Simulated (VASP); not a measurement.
# WO (Pm-3m) in VASP: relaxation of cell and atoms with PBE+U

Aim: the relaxation of cell and atoms of WO with PBE+U.

All numbers are computed with VASP 6.6.1; they aren't measurements. Logs are shortened: lines on timing, memory, paths and dates and some standing lists are left out, and cuts for length are marked.

### 1 The cell of the first run

The structure is cubic, space group Pm-3m (No. 221). Conventional cell: a = 2.928 Å, b = 2.928 Å, c = 2.928 Å, α = 90.00°, β = 90.00°, γ = 90.00°. Within 3.3 Å of W (site symmetry m-3m) lie 8 O at 2.54 Å and 6 W at 2.93 Å. Within 3.3 Å of O (site symmetry m-3m) lie 8 W at 2.54 Å and 6 O at 2.93 Å.

### 2 Relaxation of cell and atoms, PBE+U

Input file INCAR:

```
  PREC = Accurate
  ENCUT = 600
  EDIFF = 1E-7
  ISMEAR = 0
  SIGMA = 0.1
  LREAL = False
  LASPH = True
  NELM = 150
  ALGO = Normal
  ISIF = 3
  LWAVE = False
  LCHARG = False
  LMAXMIX = 4
  LDAU = True
  LDAUTYPE = 2
  LDAUL = 2 -1
  LDAUU = 6.2 0
  LDAUJ = 0 0
  LDAUPRINT = 1
  GGA = PE
  IBRION = 2
  NSW = 80
  EDIFFG = -0.01
```

Input file KPOINTS:

```
Automatic mesh
0
Gamma
  14 14 14
```

Input file POSCAR:

```
WO
1.0
    2.9278987875      0.0000000000      0.0000000000
    0.0000000000      2.9278987875      0.0000000000
    0.0000000000      0.0000000000      2.9278987875
W O
1 1
Direct
    0.0000000000      0.0000000000      0.0000000000
    0.5000000000      0.5000000000      0.5000000000
```

Potentials or basis: VASP PAW PBE potentials, release 64 (W_sv, O).

Run with:

```bash
> cat potpaw_PBE.64/W_sv/POTCAR potpaw_PBE.64/O/POTCAR > POTCAR
> mpirun -np 1 vasp_std > vasp.out
```

OUTCAR:

```text
PREC = Accurate
   ENCUT = 600
   EDIFF = 1E-7
   ISMEAR = 0
   LREAL = False
   LASPH = True
   NELM = 150
   ISIF = 3
   GGA = PE
   IBRION = 2
   NSW = 80
   EDIFFG = -0.01

 ion  position               nearest neighbor table
   1  0.000  0.000  0.000-   2 2.54   2 2.54   2 2.54   2 2.54   2 2.54   2 2.54   2 2.54   2 2.54

   2  0.500  0.500  0.500-   1 2.54   1 2.54   1 2.54   1 2.54   1 2.54   1 2.54   1 2.54   1 2.54

  LATTYP: Found a simple cubic cell.
 ALAT       =     2.9278987875

  Lattice vectors:

 A1 = (   2.9278987875,   0.0000000000,   0.0000000000)
 A2 = (   0.0000000000,   2.9278987875,   0.0000000000)
 A3 = (   0.0000000000,   0.0000000000,   2.9278987875)

Analysis of symmetry for initial positions (statically):
=====================================================================
 Subroutine PRICEL returns:
 Original cell was already a primitive cell.

 Routine SETGRP: Setting up the symmetry group for a
 simple cubic supercell.

 Subroutine GETGRP returns: Found 48 space group operations
 (whereof 48 operations were pure point group operations)
 out of a pool of 48 trial point group operations.

The static configuration has the point symmetry O_h .

Analysis of symmetry for dynamics (positions and initial velocities):
=====================================================================
 Subroutine PRICEL returns:
 Original cell was already a primitive cell.

 Routine SETGRP: Setting up the symmetry group for a
 simple cubic supercell.

 Subroutine GETGRP returns: Found 48 space group operations
 (whereof 48 operations were pure point group operations)
 out of a pool of 48 trial point group operations.

The dynamic configuration has the point symmetry O_h .

 Subroutine INISYM returns: Found 48 space group operations
 (whereof 48 operations are pure point group operations),
 and found     1 'primitive' translations

----------------------------------------------------------------------------------------

                                     Primitive cell

  volume of cell :      25.0997

  direct lattice vectors                    reciprocal lattice vectors
     2.927898788  0.000000000  0.000000000     0.341541861  0.000000000  0.000000000
     0.000000000  2.927898788  0.000000000     0.000000000  0.341541861  0.000000000
     0.000000000  0.000000000  2.927898788     0.000000000  0.000000000  0.341541861

  length of vectors
     2.927898788  2.927898788  2.927898788     0.341541861  0.341541861  0.341541861

  position of ions in fractional coordinates (direct lattice)
     0.000000000  0.000000000  0.000000000
     0.500000000  0.500000000  0.500000000

  ion indices of the primitive-cell ions
   primitive index   ion index
                 1           1
                 2           2

----------------------------------------------------------------------------------------

 KPOINTS: Automatic mesh

Automatic generation of k-mesh.
 Grid dimensions read from file:
 generate k-points for:   14   14   14

 Generating k-lattice:

  Cartesian coordinates                     Fractional coordinates (reciprocal lattice)
     0.024395847  0.000000000  0.000000000     0.071428571  0.000000000  0.000000000
     0.000000000  0.024395847  0.000000000     0.000000000  0.071428571  0.000000000
     0.000000000  0.000000000  0.024395847     0.000000000  0.000000000  0.071428571

  Length of vectors
     0.024395847  0.024395847  0.024395847

  Shift w.r.t. Gamma in fractional coordinates (k-lattice)
     0.000000000  0.000000000  0.000000000

 Subroutine IBZKPT returns following result:
 ===========================================

 Found    120 irreducible k-points:

 Following reciprocal coordinates:
            Coordinates               Weight
  0.000000  0.000000  0.000000      1.000000
  0.071429  0.000000  0.000000      6.000000
  0.142857  0.000000  0.000000      6.000000
  0.214286  0.000000  0.000000      6.000000
  0.285714  0.000000  0.000000      6.000000
  0.357143  0.000000  0.000000      6.000000
[... 16 lines left out ...]
  0.285714  0.214286  0.000000     24.000000
  0.357143  0.214286  0.000000     24.000000
 [... further k-points ...]
   k-points           NKPTS =    120   k-points in BZ     NKDIM =    120   number of bands    NBANDS=     14
   number of dos      NEDOS =    301   number of ions     NIONS =      2
   total plane-waves  NPLWV =  13824
   dimension x,y,z NGX =    24 NGY =   24 NGZ =   24
   dimension x,y,z NGXF=    48 NGYF=   48 NGZF=   48
   ions per type =               1   1
   NGX,Y,Z   is equivalent  to a cutoff of  13.63, 13.63, 13.63 a.u.
   NGXF,Y,Z  is equivalent  to a cutoff of  27.25, 27.25, 27.25 a.u.
 SYSTEM =  unknown system
   PREC   = accura    normal or accurate (medium, high low for compatibility)
   ISTART =      0    job   : 0-new  1-cont  2-samecut
   ICHARG =      2    charge: 1-file 2-atom 10-const
   ISPIN  =      1    spin polarized calculation?
   LNONCOLLINEAR =      F non collinear calculations
   LSORBIT =      F    spin-orbit coupling
   LASPH  =      T    aspherical Exc in radial PAW
   ENCUT  =  600.0 eV  44.10 Ry    6.64 a.u.   5.85  5.85  5.85*2*pi/ulx,y,z
   NELM   =    150;   NELMIN=  2; NELMDL= -5     # of ELM steps
   EDIFF  = 0.1E-06   stopping-criterion for ELM
   LREAL  =      F    real-space projection
   EDIFFG = -.1E-01   stopping-criterion for IOM
   NSW    =     80    number of steps for IOM
   IBRION =      2    ionic relax: 0-MD 1-quasi-New 2-CG
   NFREE  =      1    steps in history (QN), initial steepest desc. (CG)
   ISIF   =      3    stress and relaxation
   ISYM   =      2    0-nonsym 1-usesym 2-fastsym
   POTIM  = 0.5000    time-step for ionic-motion
   TEBEG  =    0.0;   TEEND  =   0.0 temperature during run
   PSTRESS=    0.0 pullay stress
   NELECT =      20.0000    total number of electrons
   NUPDOWN=      -1.0000    fix difference up-down
   EMIN   =  10.00;   EMAX   =-10.00  energy-range for DOS
   EFERMI =   0.00;   METHOD = LEGACY
   ISMEAR =     0;   SIGMA  =   0.10  broadening in eV -4-tet -1-fermi 0-gaus
   EFERMI_NEDOS =   21; number of points for ismear=-14 and -15
   IALGO  =     38    algorithm
   IMIX   =      4    mixing-type and parameters
     AMIX     =   0.40;   BMIX     =  1.00
     AMIX_MAG =   1.60;   BMIX_MAG =  1.00
  volume/ion in A,a.u.               =      12.55        84.69
  Fermi-wavevector in a.u.,A,eV,Ry     =   1.517733  2.868100 31.341212  2.303514
  Thomas-Fermi vector in A             =   2.626949
   LORBIT       =      0    0 simple, 1 ext, 2 COOP (PROOUT), +10 PAW based schemes
 LDA+U is selected, type is set to LDAUTYPE =  2
   angular momentum for each species LDAUL =     2   -1
   U (eV)           for each species LDAUU =   6.2  0.0
   J (eV)           for each species LDAUJ =   0.0  0.0
   GGA     = PE    functional components
   LHFCALC =     F    Hartree Fock is set to
   AEXX    =    0.0000 exact exchange contribution
   IVDW    =     0    specifies the selected vdW correction
   LEPSILON=     F    determine dielectric tensor
   LRPA    =     F    only Hartree local field effects (RPA)
 conjugate gradient relaxation of ions
 non-spin polarized calculation
 Gauss-broadening in eV      SIGMA  =   0.10
  energy-cutoff  :      600.00
  volume of cell :       25.10
 maximum number of plane-waves:       861
 NGX is ok and might be reduce to    24

--------------------------------------- Ionic step        1  -------------------------------------------

 number of electron      19.9999997 magnetization

 Free energy of the ion-electron system (eV)
  ---------------------------------------------------
  ext. energy  EPLUGINS =         0.00000000
  ---------------------------------------------------
  free energy    TOTEN  =       -10.90663462 eV

  energy without entropy =      -10.89741411  energy(sigma->0) =      -10.90202436

------------------------ aborting loop because EDIFF is reached ----------------------------------------

  FORCE on cell =-STRESS in cart. coord.  units (eV):
  Direction    XX          YY          ZZ          XY          YZ          ZX
  --------------------------------------------------------------------------------------
  -------------------------------------------------------------------------------------
  Total       -1.2871842     -1.2871842     -1.2871842      0.0000000      0.0000000     -0.0000000
  in kB      -82.1642889    -82.1642889    -82.1642889      0.0000000      0.0000000     -0.0000000
  external PRESSURE =     -82.1642889 kB  Pullay stress =       0.0000000 kB
[... 53 lines left out ...]
  FREE ENERGIE OF THE ION-ELECTRON SYSTEM (eV)
  ---------------------------------------------------
  free  energy   TOTEN  =       -10.8996566319 eV

  energy  without entropy=      -10.8907145218  energy(sigma->0) =      -10.89518558

atom =   1  type =  1  l = 2

 onsite density matrix

spin component  1

  0.1268  0.0000  0.0000 -0.0000  0.0000
  0.0000  0.1268  0.0000 -0.0000 -0.0000
  0.0000  0.0000  0.6081  0.0000 -0.0000
 -0.0000 -0.0000  0.0000  0.1268  0.0000
  0.0000 -0.0000 -0.0000  0.0000  0.6081

spin component  2

  0.1268  0.0000  0.0000 -0.0000  0.0000
  0.0000  0.1268  0.0000 -0.0000 -0.0000
  0.0000  0.0000  0.6081  0.0000 -0.0000
 -0.0000 -0.0000  0.0000  0.1268  0.0000
  0.0000 -0.0000 -0.0000  0.0000  0.6081

 occupancies and eigenvectors

  o =  0.1268  v =  1.0000  0.0000  0.0000  0.0000  0.0000  0.0000  0.0000  0.0000  0.0000  0.0000      0.0000  0.0000  0.0000  0.0000  0.0000  0.0000  0.0000  0.0000  0.0000  0.0000
  o =  0.1268  v =  0.0000  0.0000  0.0000  0.0000  0.0000  1.0000  0.0000  0.0000  0.0000  0.0000      0.0000  0.0000  0.0000  0.0000  0.0000  0.0000  0.0000  0.0000  0.0000  0.0000
  o =  0.1268  v =  0.0000  0.3732  0.0000  0.9278 -0.0000  0.0000  0.0000  0.0000  0.0000  0.0000      0.0000  0.0000  0.0000  0.0000  0.0000  0.0000  0.0000  0.0000  0.0000  0.0000
  o =  0.1268  v =  0.0000  0.0000  0.0000  0.0000  0.0000  0.0000  0.3732  0.0000  0.9278 -0.0000      0.0000  0.0000  0.0000  0.0000  0.0000  0.0000  0.0000  0.0000  0.0000  0.0000
  o =  0.1268  v =  0.0000 -0.9278  0.0000  0.3732 -0.0000  0.0000  0.0000  0.0000  0.0000  0.0000      0.0000  0.0000  0.0000  0.0000  0.0000  0.0000  0.0000  0.0000  0.0000  0.0000
  o =  0.1268  v =  0.0000  0.0000  0.0000  0.0000  0.0000  0.0000 -0.9278  0.0000  0.3732 -0.0000      0.0000  0.0000  0.0000  0.0000  0.0000  0.0000  0.0000  0.0000  0.0000  0.0000
  o =  0.6081  v =  0.0000  0.0000 -0.0362  0.0000 -0.9993  0.0000  0.0000  0.0000  0.0000  0.0000      0.0000  0.0000  0.0000  0.0000  0.0000  0.0000  0.0000  0.0000  0.0000  0.0000
  o =  0.6081  v =  0.0000  0.0000  0.0000  0.0000  0.0000  0.0000  0.0000 -0.0362  0.0000 -0.9993      0.0000  0.0000  0.0000  0.0000  0.0000  0.0000  0.0000  0.0000  0.0000  0.0000
  o =  0.6081  v =  0.0000  0.0000  0.0000  0.0000  0.0000  0.0000  0.0000  0.9993 -0.0000 -0.0362      0.0000  0.0000  0.0000  0.0000  0.0000  0.0000  0.0000  0.0000  0.0000  0.0000
  o =  0.6081  v =  0.0000  0.0000  0.9993 -0.0000 -0.0362  0.0000  0.0000  0.0000  0.0000  0.0000      0.0000  0.0000  0.0000  0.0000  0.0000  0.0000  0.0000  0.0000  0.0000  0.0000

--------------------------------------- Ionic step        3  -------------------------------------------

 number of electron      19.9999995 magnetization

 Free energy of the ion-electron system (eV)
  ---------------------------------------------------
  ext. energy  EPLUGINS =         0.00000000
  ---------------------------------------------------
  free energy    TOTEN  =       -10.93661072 eV

  energy without entropy =      -10.92622571  energy(sigma->0) =      -10.93141821

 E-fermi :  10.8588     XC(G=0): -12.9621

 val. band max:       10.8532120293   @ k =   0.4286   0.3571   0.1429
 cond. band min:      10.8627347946   @ k =   0.4286   0.4286   0.1429
 fundamental gap:      0.0095227654
 Fermi energy:        10.8588001477

 k-point     1 :       0.0000    0.0000    0.0000
  band No.  band energies     occupation
      1     -65.4337      2.00000
      2     -29.3214      2.00000
      3     -29.3214      2.00000
      4     -29.3214      2.00000
      5     -10.5025      2.00000
      6       5.0609      2.00000
      7       5.0610      2.00000
      8       5.9451      2.00000
      9       5.9451      2.00000
     10       5.9451      2.00000
     11       7.4738      2.00000
     12      13.9930      0.00000
     13      13.9930      0.00000
     14      13.9931      0.00000
[... 375 lines left out ...]
 k-point    24 :       0.3571    0.2143    0.0000
  band No.  band energies     occupation
      1     -65.3976      2.00000
      2     -29.7501      2.00000
      3     -29.4935      2.00000
      4     -29.2631      2.00000
      5      -9.5660      2.00000
      6       2.0329      2.00000
      7       4.3799      2.00000
      8       5.7147      2.00000
      9       6.5767      2.00000
     10      10.0233      2.00000
     11      11.0301      0.01543
     12      12.7218      0.00000
     13      13.6949      0.00000
     14      14.3833      0.00000

 [... further k-points ...]

------------------------ aborting loop because EDIFF is reached ----------------------------------------

  FORCE on cell =-STRESS in cart. coord.  units (eV):
  Direction    XX          YY          ZZ          XY          YZ          ZX
  --------------------------------------------------------------------------------------
  -------------------------------------------------------------------------------------
  Total       -0.0108268     -0.0108268     -0.0108268      0.0000000      0.0000000      0.0000000
  in kB       -0.7232470     -0.7232470     -0.7232470      0.0000000      0.0000000      0.0000000
  external PRESSURE =      -0.7232470 kB  Pullay stress =       0.0000000 kB
[... 17 lines left out ...]
  FREE ENERGIE OF THE ION-ELECTRON SYSTEM (eV)
  ---------------------------------------------------
  free  energy   TOTEN  =       -10.9366107191 eV

  energy  without entropy=      -10.9262257091  energy(sigma->0) =      -10.93141821

 reached required accuracy - stopping structural energy minimisation
```

Wall time 74 s (1 thread of Intel Xeon Platinum 8259CL at 2.50GHz (Skylake/Cascade Lake), shared host); peak memory 0.19 GiB.

What came out:

```yaml
Free_energy: -10.9366 eV
Relaxed_volume: 11.99 Å³/atom
Relaxed_cell: a = 2.884 Å, b = 2.884 Å, c = 2.884 Å, α = 90.00°, β = 90.00°, γ = 90.00°
Space_group_after_relaxing_to_0.1_Å: Pm-3m (No. 221)
Energy_gained_by_relaxing: 15.0 meV/atom
Ionic_steps: 3
Pressure_after_relaxing: -0.1 GPa
Band_gap_on_the_k_mesh: zero (bands 10 and 11 overlap by 5.90 eV)
```

The path:
```csv
step,energy change (eV),largest force (eV/Å),pressure (GPa),volume (Å³)
1,0.0000,0.0000,-8.22,25.10
2,0.0070,0.0000,10.94,22.83
3,-0.0300,0.0000,-0.07,23.98
```

Final structure:
```xyz
2
Lattice="2.8839 0.0000 0.0000 0.0000 2.8839 0.0000 0.0000 0.0000 2.8839" Properties=species:S:1:pos:R:3 pbc="T T T"
W     0.0000    0.0000    0.0000
O     1.4419    1.4419    1.4419
```

Eigenvalues of the final occupation matrices:
```
    site  spin  trace               eigenvalues
site 1 d     1   1.60  0.13 0.13 0.13 0.61 0.61
site 1 d     2   1.60  0.13 0.13 0.13 0.61 0.61
```

Caveat: spin-orbit coupling is left out, which moves the levels of the heavy elements; U without spin polarisation on a metal has little footing.
